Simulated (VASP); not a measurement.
# LiCl (P6_3mc) in VASP: single point with r2SCAN

Aim: the single point of LiCl with r2SCAN.

All numbers are computed with VASP 6.6.1; they aren't measurements. Logs are shortened: lines on timing, memory, paths and dates and some standing lists are left out, and cuts for length are marked.

## (1) The cell of the first run

Symmetry: P6_3mc, No. 186, hexagonal system. Conventional cell: a = 4.099 Å, b = 4.099 Å, c = 6.224 Å, α = 90.00°, β = 90.00°, γ = 120.00°. Li (site symmetry 3m) has 4 Cl at 2.43 to 2.46 Å within 3.2 Å. Cl (site symmetry 3m) has 4 Li at 2.43 to 2.46 Å within 3.2 Å.

## (2) Single point, r2SCAN (biaxial xy strain +5.2%)

The input, POSCAR:

```
LiCl
1.0
    4.0986288315      0.0000000000      0.0000000000
   -2.0493144158      3.5495166887      0.0000000000
    0.0000000000      0.0000000000      6.2244572281
Li Cl
2 2
Direct
    0.3333333333      0.6666666667     -0.0078656557
    0.6666666667      0.3333333333      0.4921343443
    0.3333333333      0.6666666667      0.3828656557
    0.6666666667      0.3333333333      0.8828656557
```

The input, INCAR.step1:

```
SYSTEM = LiCl
PREC     = Accurate       ! precision mode
ENCUT    = 520            ! plane-wave cutoff, eV
ISMEAR   = 0              ! smearing method
SIGMA    = 0.01           ! smearing width, eV
LREAL    = .False.        ! projectors in reciprocal space
LASPH    = .True.         ! aspherical terms in the spheres
NELM     = 80             ! most SCF steps
NBANDS   = 18             ! bands
GGA      = PE             ! functional
ALGO     = Normal         ! electronic algorithm
EDIFF    = 1E-4           ! SCF threshold, eV
LWAVE    = .True.         ! write WAVECAR
LCHARG   = .False.        ! write CHGCAR
```

The input, INCAR.step2:

```
SYSTEM = LiCl
PREC     = Accurate       ! precision mode
ENCUT    = 520            ! plane-wave cutoff, eV
EDIFF    = 1E-7           ! SCF threshold, eV
ISMEAR   = 0              ! smearing method
SIGMA    = 0.01           ! smearing width, eV
LREAL    = .False.        ! projectors in reciprocal space
LASPH    = .True.         ! aspherical terms in the spheres
NELM     = 80             ! most SCF steps
ALGO     = Normal         ! electronic algorithm
ISIF     = 2              ! what is computed and relaxed
LWAVE    = .False.        ! write WAVECAR
LCHARG   = .False.        ! write CHGCAR
METAGGA  = R2SCAN         ! meta-GGA
LMIXTAU  = .True.       
NBANDS   = 18             ! bands
ISTART   = 1
```

The input, KPOINTS:

```
Automatic mesh
0
Gamma
  12 12 4
  0 0 0
```

Potentials or basis: VASP PAW PBE potentials, release 64 (Li_sv, Cl).

The run is started by

```
$ cat potpaw_PBE.64/Li_sv/POTCAR potpaw_PBE.64/Cl/POTCAR > POTCAR
$ cp INCAR.step1 INCAR
$ mpirun -np 1 vasp_std > vasp.out
$ cp INCAR.step2 INCAR
$ mpirun -np 1 vasp_std > vasp.out
```

OUTCAR:

```text
SYSTEM = LiCl
   PREC = Accurate
   ENCUT = 520
   EDIFF = 1E-7
   ISMEAR = 0
   LREAL = .False.
   LASPH = .True.
   NELM = 80
   ISIF = 2
   METAGGA = R2SCAN
   ISTART = 1

 ion  position               nearest neighbor table
   1  0.333  0.667  0.992-   3 2.43   4 2.46   4 2.46   4 2.46
   2  0.667  0.333  0.492-   4 2.43   3 2.46   3 2.46   3 2.46
   3  0.333  0.667  0.383-   1 2.43   2 2.46   2 2.46   2 2.46
   4  0.667  0.333  0.883-   2 2.43   1 2.46   1 2.46   1 2.46

  LATTYP: Found a hexagonal cell.
 ALAT       =     4.0986288315
 C/A-ratio  =     1.5186681898

  Lattice vectors:

 A1 = (   4.0986288315,   0.0000000000,   0.0000000000)
 A2 = (  -2.0493144158,   3.5495166887,   0.0000000000)
 A3 = (   0.0000000000,   0.0000000000,   6.2244572281)

Analysis of symmetry for initial positions (statically):
=====================================================================
 Subroutine PRICEL returns:
 Original cell was already a primitive cell.

 Routine SETGRP: Setting up the symmetry group for a
 hexagonal supercell.

 Subroutine GETGRP returns: Found 12 space group operations
 (whereof  6 operations were pure point group operations)
 out of a pool of 24 trial point group operations.

The static configuration has the point symmetry C_3v.
 The point group associated with its full space group is C_6v.

Analysis of symmetry for dynamics (positions and initial velocities):
=====================================================================
 Subroutine PRICEL returns:
 Original cell was already a primitive cell.

 Routine SETGRP: Setting up the symmetry group for a
 hexagonal supercell.

 Subroutine GETGRP returns: Found 12 space group operations
 (whereof  6 operations were pure point group operations)
 out of a pool of 24 trial point group operations.

The dynamic configuration has the point symmetry C_3v.
 The point group associated with its full space group is C_6v.

 Subroutine INISYM returns: Found 12 space group operations
 (whereof  6 operations are pure point group operations),
 and found     1 'primitive' translations

----------------------------------------------------------------------------------------

                                     Primitive cell

  volume of cell :      90.5543

  direct lattice vectors                    reciprocal lattice vectors
     4.098628832  0.000000000  0.000000000     0.243984035  0.140864248  0.000000000
    -2.049314416  3.549516689  0.000000000     0.000000000  0.281728496  0.000000000
     0.000000000  0.000000000  6.224457228     0.000000000  0.000000000  0.160656578

  length of vectors
     4.098628832  4.098628831  6.224457228     0.281728496  0.281728496  0.160656578

  position of ions in fractional coordinates (direct lattice)
     0.333333333  0.666666667  0.992134344
     0.666666667  0.333333333  0.492134344
     0.333333333  0.666666667  0.382865656
     0.666666667  0.333333333  0.882865656

  ion indices of the primitive-cell ions
   primitive index   ion index
                 1           1
                 2           2
                 3           3
                 4           4

----------------------------------------------------------------------------------------

 KPOINTS: Automatic mesh

Automatic generation of k-mesh.
 Grid dimensions read from file:
 generate k-points for:   12   12    4

 Generating k-lattice:

  Cartesian coordinates                     Fractional coordinates (reciprocal lattice)
     0.020332003  0.011738687  0.000000000     0.083333333  0.000000000  0.000000000
     0.000000000  0.023477375  0.000000000     0.000000000  0.083333333  0.000000000
     0.000000000  0.000000000  0.040164145     0.000000000  0.000000000  0.250000000

  Length of vectors
     0.023477375  0.023477375  0.040164145

  Shift w.r.t. Gamma in fractional coordinates (k-lattice)
     0.000000000  0.000000000  0.000000000

 Subroutine IBZKPT returns following result:
 ===========================================

 Found     57 irreducible k-points:

 Following reciprocal coordinates:
            Coordinates               Weight
  0.000000  0.000000  0.000000      1.000000
  0.083333 -0.000000  0.000000      6.000000
  0.166667 -0.000000  0.000000      6.000000
  0.250000 -0.000000  0.000000      6.000000
  0.333333 -0.000000  0.000000      6.000000
  0.416667 -0.000000  0.000000      6.000000
[... 16 lines left out ...]
  0.250000 -0.000000  0.250000     12.000000
  0.333333 -0.000000  0.250000     12.000000
 [... further k-points ...]
   k-points           NKPTS =     57   k-points in BZ     NKDIM =     57   number of bands    NBANDS=     18
   number of dos      NEDOS =    301   number of ions     NIONS =      4
   total plane-waves  NPLWV =  43200
   dimension x,y,z NGX =    30 NGY =   30 NGZ =   48
   dimension x,y,z NGXF=    60 NGYF=   60 NGZF=   96
   ions per type =               2   2
   NGX,Y,Z   is equivalent  to a cutoff of  12.17, 12.17, 12.82 a.u.
   NGXF,Y,Z  is equivalent  to a cutoff of  24.34, 24.34, 25.64 a.u.
 SYSTEM =  LiCl
   PREC   = accura    normal or accurate (medium, high low for compatibility)
   ISTART =      1    job   : 0-new  1-cont  2-samecut
   ICHARG =      0    charge: 1-file 2-atom 10-const
   ISPIN  =      1    spin polarized calculation?
   LNONCOLLINEAR =      F non collinear calculations
   LSORBIT =      F    spin-orbit coupling
   LASPH  =      T    aspherical Exc in radial PAW
   ENCUT  =  520.0 eV  38.22 Ry    6.18 a.u.   7.62  7.62 11.57*2*pi/ulx,y,z
   NELM   =     80;   NELMIN=  2; NELMDL=  0     # of ELM steps
   EDIFF  = 0.1E-06   stopping-criterion for ELM
   LREAL  =      F    real-space projection
   EDIFFG = 0.1E-05   stopping-criterion for IOM
   NSW    =      0    number of steps for IOM
   IBRION =     -1    ionic relax: 0-MD 1-quasi-New 2-CG
   NFREE  =      0    steps in history (QN), initial steepest desc. (CG)
   ISIF   =      2    stress and relaxation
   ISYM   =      2    0-nonsym 1-usesym 2-fastsym
   POTIM  = 0.5000    time-step for ionic-motion
   TEBEG  =    0.0;   TEEND  =   0.0 temperature during run
   PSTRESS=    0.0 pullay stress
   NELECT =      20.0000    total number of electrons
   NUPDOWN=      -1.0000    fix difference up-down
   EMIN   =  10.00;   EMAX   =-10.00  energy-range for DOS
   EFERMI =   0.00;   METHOD = LEGACY
   ISMEAR =     0;   SIGMA  =   0.01  broadening in eV -4-tet -1-fermi 0-gaus
   EFERMI_NEDOS =   21; number of points for ismear=-14 and -15
   IALGO  =     38    algorithm
   IMIX   =      4    mixing-type and parameters
     AMIX     =   0.40;   BMIX     =  1.00
     AMIX_MAG =   1.60;   BMIX_MAG =  1.00
  volume/ion in A,a.u.               =      22.64       152.77
  Fermi-wavevector in a.u.,A,eV,Ry     =   0.989574  1.870024 13.323604  0.979257
  Thomas-Fermi vector in A             =   2.121183
   LORBIT       =      0    0 simple, 1 ext, 2 COOP (PROOUT), +10 PAW based schemes
   METAGGA = R2SCAN    functional components
   LHFCALC =     F    Hartree Fock is set to
   AEXX    =    0.0000 exact exchange contribution
   IVDW    =     0    specifies the selected vdW correction
   LEPSILON=     F    determine dielectric tensor
   LRPA    =     F    only Hartree local field effects (RPA)
 non-spin polarized calculation
 Gauss-broadening in eV      SIGMA  =   0.01
  energy-cutoff  :      520.00
  volume of cell :       90.55
 maximum number of plane-waves:      2464
   NGX = 15   NGY = 15   NGZ = 23

 number of electron      19.9999998 magnetization

 Free energy of the ion-electron system (eV)
  ---------------------------------------------------
  ext. energy  EPLUGINS =         0.00000000
  ---------------------------------------------------
  free energy    TOTEN  =       -25.08600543 eV

  energy without entropy =      -25.08600543  energy(sigma->0) =      -25.08600543

 E-fermi :  -1.8222     XC(G=0):  -7.7193

 val. band max:       -1.9668041021   @ k =   0.0000   0.0000   0.0000
 cond. band min:       4.3035661592   @ k =   0.0000   0.0000   0.0000
 fundamental gap:      6.2703702614
 Fermi energy:        -1.8222347804

 k-point     1 :       0.0000    0.0000    0.0000
  band No.  band energies     occupation
      1     -46.4918      2.00000
      2     -46.4906      2.00000
      3     -15.2107      2.00000
      4     -14.9086      2.00000
      5      -3.8888      2.00000
      6      -2.5219      2.00000
[... 10 lines left out ...]
     17       9.4010      0.00000
     18       9.6526      0.00000

 k-point     2 :       0.0833   -0.0000    0.0000
  band No.  band energies     occupation
      1     -46.4917      2.00000
      2     -46.4906      2.00000
      3     -15.1988      2.00000
      4     -14.9055      2.00000
      5      -3.8559      2.00000
      6      -2.5997      2.00000
[... 10 lines left out ...]
     17       9.5686      0.00000
     18       9.7381      0.00000

 k-point     3 :       0.1667   -0.0000    0.0000
  band No.  band energies     occupation
      1     -46.4916      2.00000
      2     -46.4906      2.00000
      3     -15.1653      2.00000
      4     -14.8978      2.00000
      5      -3.7614      2.00000
      6      -2.8117      2.00000
[... 10 lines left out ...]
     17       9.8316      0.00000
     18       9.8785      0.00000

 k-point     4 :       0.2500   -0.0000    0.0000
  band No.  band energies     occupation
      1     -46.4914      2.00000
      2     -46.4905      2.00000
      3     -15.1163      2.00000
      4     -14.8897      2.00000
      5      -3.6213      2.00000
      6      -3.0912      2.00000
[... 375 lines left out ...]
      4     -14.9392      2.00000
      5      -3.5764      2.00000
      6      -2.7536      2.00000
[... 10 lines left out ...]
     17       9.5388      0.00000
     18       9.7752      0.00000

 k-point    23 :       0.2500   -0.0000    0.2500
  band No.  band energies     occupation
      1     -46.4913      2.00000
      2     -46.4907      2.00000
      3     -15.0847      2.00000
      4     -14.9246      2.00000
      5      -3.5379      2.00000
      6      -3.0260      2.00000
[... 10 lines left out ...]
     17      10.0121      0.00000
     18      10.0528      0.00000

 k-point    24 :       0.3333   -0.0000    0.2500
  band No.  band energies     occupation
      1     -46.4911      2.00000
      2     -46.4906      2.00000
      3     -15.0368      2.00000
      4     -14.9133      2.00000
      5      -3.5900      2.00000
      6      -3.2447      2.00000
[... 10 lines left out ...]
     17      10.2525      0.00000
     18      10.6724      0.00000

 [... further k-points ...]

------------------------ aborting loop because EDIFF is reached ----------------------------------------

  FORCE on cell =-STRESS in cart. coord.  units (eV):
  Direction    XX          YY          ZZ          XY          YZ          ZX
  --------------------------------------------------------------------------------------
  -------------------------------------------------------------------------------------
  Total       -1.5937904     -1.5937904     -1.0362279      0.0000000     -0.0000000     -0.0000000
  in kB      -28.1989206    -28.1989206    -18.3339727      0.0000000     -0.0000000     -0.0000000
  external PRESSURE =     -24.9106046 kB  Pullay stress =       0.0000000 kB

 VOLUME and BASIS-vectors are now :
 -----------------------------------------------------------------------------
  energy-cutoff  :      520.00
  volume of cell :       90.55
      direct lattice vectors                 reciprocal lattice vectors
     4.098628832  0.000000000  0.000000000     0.243984035  0.140864248  0.000000000
    -2.049314416  3.549516689  0.000000000     0.000000000  0.281728496  0.000000000
     0.000000000  0.000000000  6.224457228     0.000000000  0.000000000  0.160656578

 POSITION                                       TOTAL-FORCE (eV/Angst)
 -----------------------------------------------------------------------------------
     -0.00000      2.36634      6.17550        -0.000000      0.000000     -0.000401
      2.04931      1.18317      3.06327         0.000000     -0.000000     -0.000401
     -0.00000      2.36634      2.38313         0.000000     -0.000000      0.000401
      2.04931      1.18317      5.49536        -0.000000      0.000000      0.000401
 -----------------------------------------------------------------------------------
    total drift:                                0.000000      0.000001     -0.011340

  FREE ENERGIE OF THE ION-ELECTRON SYSTEM (eV)
  ---------------------------------------------------
  free  energy   TOTEN  =       -25.0860054280 eV

  energy  without entropy=      -25.0860054280  energy(sigma->0) =      -25.08600543
```

It took 3.3 min on 1 thread of AMD EPYC 9R45 (Zen 5), shared host; peak memory 0.21 GiB.

What came out:

* Free energy: -25.0860 eV
* Band gap on the k mesh: 6.27 eV

Caveat: the cell differs from its parent crystal (biaxial xy strain +5.2%); the cutoff is under 1.25 times the usual one of these potentials, so pressure, stress and relaxed cells hold a basis-set (Pulay) error; the structure was generated, so it needn't be the stable form of LiCl; the PAW data sets were made with another functional, which shifts forces and pressure a little. A k mesh can miss the band edges.
